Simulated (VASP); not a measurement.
HfSc, 2 atoms in the cell. It takes space group P-6m2 (No. 187, hexagonal). Conventional cell: a = 3.307 Å, b = 3.307 Å, c = 5.040 Å, α = 90.00°, β = 90.00°, γ = 120.00°. Hf (site symmetry -6m2) has 6 Sc at 3.16 Å and 6 Hf at 3.31 Å within 4.2 Å. Sc (site symmetry -6m2) has 6 Hf at 3.16 Å and 6 Sc at 3.31 Å within 4.2 Å.  This cell differs from its parent crystal: biaxial strain in the a-b plane: +2.0 %, then relaxed in part.

```yaml
Program: VASP 6.6.1
Task: single point
Functional: r2SCAN
Potentials_or_basis: VASP PAW PBE potentials, release 64 (Hf_pv, Sc_sv)
Cutoff: 520 eV
k_mesh: 15 × 15 × 8
Occupations: gaussian, width 0.1 eV
Spin: no spin polarisation
Dipole_correction: no
Further_INCAR_settings: ALGO = Normal; EDIFF = 1e-06; NBANDS = 18
```

Potentials or basis: VASP PAW PBE potentials, release 64 (Hf_pv, Sc_sv).

Launch:

```sh
$ cat potpaw_PBE.64/Hf_pv/POTCAR potpaw_PBE.64/Sc_sv/POTCAR > POTCAR
$ cp INCAR.step1 INCAR
$ mpirun -np 1 vasp_std > vasp.out
$ cp INCAR.step2 INCAR
$ mpirun -np 1 vasp_std > vasp.out
```

Hardware: 1 thread of Oxide Virtual Turin-like Processor, on a shared host.

How long does it take, and how much memory?

Wall time 12 min on 1 thread of Oxide Virtual Turin-like Processor, on a shared host, peak memory 0.25 GiB. Counts: k points 135.
